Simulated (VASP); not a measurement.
# Cu (I4/mmm) in VASP: single point with PBEsol

Aim: the single point of Cu with PBEsol.

Everything below comes from runs of VASP 6.6.1. Logs are shortened: lines on timing, memory, paths and dates and some standing lists are left out, and cuts for length are marked.

### 1 The cell of the first run

It takes space group I4/mmm (No. 139, tetragonal). The conventional cell has a = 2.886 Å, b = 2.886 Å, c = 2.752 Å, α = 90.00°, β = 90.00°, γ = 90.00°. Cu (site symmetry 4/mmm) has 14 Cu at 2.46 to 2.89 Å within 3.2 Å.

### 2 Single point, PBEsol

Input file INCAR:

```
SYSTEM = Cu
  PREC = Accurate
  ENCUT = 600
  EDIFF = 1E-6
  ISMEAR = -1
  SIGMA = 0.1
  LREAL = .FALSE.
  LASPH = .TRUE.
  NELM = 120
  ALGO = Normal
  ISIF = 2
  LWAVE = .FALSE.
  LCHARG = .TRUE.
  GGA = PS
  LELF = .TRUE.
  LVHAR = .TRUE.
  NBANDS = 12
  GGA_COMPAT = .FALSE.
```

Input file KPOINTS:

```
Automatic mesh
0
G
  15 15 15
  0 0 0
```

Input file POSCAR:

```
Cu
1.0
   -1.4427935000      1.4427935000      1.3760815000
    1.4427935000     -1.4427935000      1.3760815000
    1.4427935000      1.4427935000     -1.3760815000
Cu
1
Direct
    0.0000000000      0.0000000000      0.0000000000
```

Potentials or basis: VASP PAW PBE potentials, release 64 (Cu).

Started as:

```
$ cat potpaw_PBE.64/Cu/POTCAR > POTCAR
$ mpirun -np 1 vasp_std > vasp.out
```

OUTCAR:

```text
SYSTEM = Cu
   PREC = Accurate
   ENCUT = 600
   EDIFF = 1E-6
   ISMEAR = -1
   LREAL = .FALSE.
   LASPH = .TRUE.
   NELM = 120
   ISIF = 2
   GGA = PS

 ion  position               nearest neighbor table
   1  0.000  0.000  0.000-

  LATTYP: Found a body centered tetragonal cell.
 ALAT       =     2.8855870000
 C/A-ratio  =     0.9537619209

  Lattice vectors:

 A1 = (  -1.4427935000,   1.4427935000,   1.3760815000)
 A2 = (   1.4427935000,  -1.4427935000,   1.3760815000)
 A3 = (   1.4427935000,   1.4427935000,  -1.3760815000)

Analysis of symmetry for initial positions (statically):
=====================================================================
 Subroutine PRICEL returns:
 Original cell was already a primitive cell.

 Routine SETGRP: Setting up the symmetry group for a
 body centered tetragonal supercell.

 Subroutine GETGRP returns: Found 16 space group operations
 (whereof 16 operations were pure point group operations)
 out of a pool of 16 trial point group operations.

The static configuration has the point symmetry D_4h.

Analysis of symmetry for dynamics (positions and initial velocities):
=====================================================================
 Subroutine PRICEL returns:
 Original cell was already a primitive cell.

 Routine SETGRP: Setting up the symmetry group for a
 body centered tetragonal supercell.

 Subroutine GETGRP returns: Found 16 space group operations
 (whereof 16 operations were pure point group operations)
 out of a pool of 16 trial point group operations.

The dynamic configuration has the point symmetry D_4h.

 Subroutine INISYM returns: Found 16 space group operations
 (whereof 16 operations are pure point group operations),
 and found     1 'primitive' translations

----------------------------------------------------------------------------------------

                                     Primitive cell

  volume of cell :      11.4581

  direct lattice vectors                    reciprocal lattice vectors
    -1.442793500  1.442793500  1.376081500     0.000000000  0.346549939  0.363350572
     1.442793500 -1.442793500  1.376081500     0.346549939  0.000000000  0.363350572
     1.442793500  1.442793500 -1.376081500     0.346549939  0.346549939  0.000000000

  length of vectors
     2.461078313  2.461078313  2.461078313     0.502116021  0.502116021  0.490095624

  position of ions in fractional coordinates (direct lattice)
     0.000000000  0.000000000  0.000000000

  ion indices of the primitive-cell ions
   primitive index   ion index
                 1           1

----------------------------------------------------------------------------------------

 KPOINTS: Automatic mesh

Automatic generation of k-mesh.
 Grid dimensions read from file:
 generate k-points for:   15   15   15

 Generating k-lattice:

  Cartesian coordinates                     Fractional coordinates (reciprocal lattice)
     0.000000000  0.023103329  0.024223371     0.066666667  0.000000000  0.000000000
     0.023103329  0.000000000  0.024223371     0.000000000  0.066666667  0.000000000
     0.023103329  0.023103329  0.000000000     0.000000000  0.000000000  0.066666667

  Length of vectors
     0.033474401  0.033474401  0.032673042

  Shift w.r.t. Gamma in fractional coordinates (k-lattice)
     0.000000000  0.000000000  0.000000000

 Subroutine IBZKPT returns following result:
 ===========================================

 Found    288 irreducible k-points:

 Following reciprocal coordinates:
            Coordinates               Weight
  0.000000  0.000000  0.000000      1.000000
  0.066667  0.000000 -0.000000      8.000000
  0.133333  0.000000  0.000000      8.000000
  0.200000  0.000000 -0.000000      8.000000
  0.266667  0.000000  0.000000      8.000000
  0.333333  0.000000 -0.000000      8.000000
[... 16 lines left out ...]
  0.133333  0.133333 -0.000000      8.000000
  0.200000  0.133333 -0.000000     16.000000
 [... further k-points ...]
   k-points           NKPTS =    288   k-points in BZ     NKDIM =    288   number of bands    NBANDS=     12
   number of dos      NEDOS =    301   number of ions     NIONS =      1
   total plane-waves  NPLWV =   8000
   dimension x,y,z NGX =    20 NGY =   20 NGZ =   20
   dimension x,y,z NGXF=    40 NGYF=   40 NGZF=   40
   ions per type =               1
   NGX,Y,Z   is equivalent  to a cutoff of  13.51, 13.51, 13.51 a.u.
   NGXF,Y,Z  is equivalent  to a cutoff of  27.02, 27.02, 27.02 a.u.
 SYSTEM =  Cu
   PREC   = accura    normal or accurate (medium, high low for compatibility)
   ISTART =      0    job   : 0-new  1-cont  2-samecut
   ICHARG =      2    charge: 1-file 2-atom 10-const
   ISPIN  =      1    spin polarized calculation?
   LNONCOLLINEAR =      F non collinear calculations
   LSORBIT =      F    spin-orbit coupling
   LASPH  =      T    aspherical Exc in radial PAW
   ENCUT  =  600.0 eV  44.10 Ry    6.64 a.u.   4.92  4.92  4.92*2*pi/ulx,y,z
   NELM   =    120;   NELMIN=  2; NELMDL= -5     # of ELM steps
   EDIFF  = 0.1E-05   stopping-criterion for ELM
   LREAL  =      F    real-space projection
   EDIFFG = 0.1E-04   stopping-criterion for IOM
   NSW    =      0    number of steps for IOM
   IBRION =     -1    ionic relax: 0-MD 1-quasi-New 2-CG
   NFREE  =      0    steps in history (QN), initial steepest desc. (CG)
   ISIF   =      2    stress and relaxation
   ISYM   =      2    0-nonsym 1-usesym 2-fastsym
   POTIM  = 0.5000    time-step for ionic-motion
   TEBEG  =    0.0;   TEEND  =   0.0 temperature during run
   PSTRESS=    0.0 pullay stress
   NELECT =      11.0000    total number of electrons
   NUPDOWN=      -1.0000    fix difference up-down
   EMIN   =  10.00;   EMAX   =-10.00  energy-range for DOS
   EFERMI =   0.00;   METHOD = LEGACY
   ISMEAR =    -1;   SIGMA  =   0.10  broadening in eV -4-tet -1-fermi 0-gaus
   EFERMI_NEDOS =   21; number of points for ismear=-14 and -15
   IALGO  =     38    algorithm
   IMIX   =      4    mixing-type and parameters
     AMIX     =   0.40;   BMIX     =  1.00
     AMIX_MAG =   1.60;   BMIX_MAG =  1.00
  volume/ion in A,a.u.               =      11.46        77.32
  Fermi-wavevector in a.u.,A,eV,Ry     =   1.614984  3.051877 35.486353  2.608173
  Thomas-Fermi vector in A             =   2.709805
   LORBIT       =      0    0 simple, 1 ext, 2 COOP (PROOUT), +10 PAW based schemes
   GGA     = PS    functional components
   LHFCALC =     F    Hartree Fock is set to
   AEXX    =    0.0000 exact exchange contribution
   IVDW    =     0    specifies the selected vdW correction
   LEPSILON=     F    determine dielectric tensor
   LRPA    =     F    only Hartree local field effects (RPA)
 non-spin polarized calculation
  energy-cutoff  :      600.00
  volume of cell :       11.46
 maximum number of plane-waves:       402
   NGX =  9   NGY =  9   NGZ =  9

 number of electron      11.0000000 magnetization

 Free energy of the ion-electron system (eV)
  ---------------------------------------------------
  ext. energy  EPLUGINS =         0.00000000
  ---------------------------------------------------
  free energy    TOTEN  =        -4.27917885 eV

  energy without entropy =       -4.27032881  energy(sigma->0) =       -4.27475383

 E-fermi :   7.7302     XC(G=0): -13.0862

 val. band max:        7.7127459633   @ k =  -0.3333   0.4000   0.2000
 cond. band min:       7.7404255109   @ k =  -0.2000   0.4667   0.0667
 fundamental gap:      0.0276795476
 Fermi energy:         7.7302375901

 k-point     1 :       0.0000    0.0000    0.0000
  band No.  band energies     occupation
      1      -1.8361      2.00000
      2       4.4590      2.00000
      3       4.6559      2.00000
      4       4.6559      2.00000
      5       5.5360      2.00000
      6       5.7451      2.00000
      7      32.6342      0.00000
      8      32.6342      0.00000
      9      33.8797      0.00000
     10      36.6647      0.00000
     11      36.6647      0.00000
     12      36.7063      0.00000

 k-point     2 :       0.0667    0.0000   -0.0000
  band No.  band energies     occupation
      1      -1.6580      2.00000
      2       4.4669      2.00000
      3       4.6510      2.00000
      4       4.6815      2.00000
      5       5.5361      2.00000
      6       5.7192      2.00000
      7      31.4910      0.00000
      8      32.1771      0.00000
      9      32.6288      0.00000
     10      34.7443      0.00000
     11      35.2599      0.00000
     12      35.8829      0.00000

 k-point     3 :       0.1333    0.0000    0.0000
  band No.  band energies     occupation
      1      -1.1331      2.00000
      2       4.4055      2.00000
      3       4.6255      2.00000
      4       4.8425      2.00000
      5       5.5340      2.00000
      6       5.6714      2.00000
      7      28.2352      0.00000
      8      30.8359      0.00000
      9      31.2131      0.00000
     10      32.6096      0.00000
     11      34.1121      0.00000
     12      36.0449      0.00000
[... 286 lines left out ...]
 k-point    23 :       0.1333    0.1333   -0.0000
  band No.  band energies     occupation
      1       0.2158      2.00000
      2       4.2641      2.00000
      3       4.3987      2.00000
      4       5.3795      2.00000
      5       5.4886      2.00000
      6       5.7247      2.00000
      7      24.4805      0.00000
      8      25.1552      0.00000
      9      28.4175      0.00000
     10      32.7000      0.00000
     11      34.8832      0.00000
     12      36.3600      0.00000

 k-point    24 :       0.2000    0.1333   -0.0000
  band No.  band energies     occupation
      1       1.2380      2.00000
      2       4.1393      2.00000
      3       4.3027      2.00000
      4       5.4616      2.00000
      5       5.7810      2.00000
      6       5.8739      2.00000
      7      21.2565      0.00000
      8      23.4367      0.00000
      9      27.0830      0.00000
     10      32.2713      0.00000
     11      35.2051      0.00000
     12      36.9710      0.00000

 [... further k-points ...]

------------------------ aborting loop because EDIFF is reached ----------------------------------------

  FORCE on cell =-STRESS in cart. coord.  units (eV):
  Direction    XX          YY          ZZ          XY          YZ          ZX
  --------------------------------------------------------------------------------------
  -------------------------------------------------------------------------------------
  Total       -0.0340246     -0.0340246     -0.0485981      0.0000000      0.0000000     -0.0000000
  in kB       -4.7576341     -4.7576341     -6.7954426      0.0000000      0.0000000     -0.0000000
  external PRESSURE =      -5.4369036 kB  Pullay stress =       0.0000000 kB

 VOLUME and BASIS-vectors are now :
 -----------------------------------------------------------------------------
  energy-cutoff  :      600.00
  volume of cell :       11.46
      direct lattice vectors                 reciprocal lattice vectors
    -1.442793500  1.442793500  1.376081500     0.000000000  0.346549939  0.363350572
     1.442793500 -1.442793500  1.376081500     0.346549939  0.000000000  0.363350572
     1.442793500  1.442793500 -1.376081500     0.346549939  0.346549939  0.000000000

 POSITION                                       TOTAL-FORCE (eV/Angst)
 -----------------------------------------------------------------------------------
      0.00000      0.00000      0.00000        -0.000000     -0.000000     -0.000000
 -----------------------------------------------------------------------------------
    total drift:                                0.000000     -0.000000      0.000000

  FREE ENERGIE OF THE ION-ELECTRON SYSTEM (eV)
  ---------------------------------------------------
  free  energy   TOTEN  =        -4.2791788549 eV

  energy  without entropy=       -4.2703288126  energy(sigma->0) =       -4.27475383
```

Run time: 26 s. Hardware: 1 thread of Intel Xeon 8259CL, shared host; peak memory 0.16 GiB.

Results:

```
Free energy            : -4.2792 eV
Pressure               : -0.5 GPa
Band gap on the k mesh : zero (an odd number of electrons rules out a gap without spin polarisation)
```

Caveat: the PAW data sets were made with another functional, which shifts forces and pressure a little.

The gap in the log of VASP goes by the Fermi energy; the results here count the filled bands.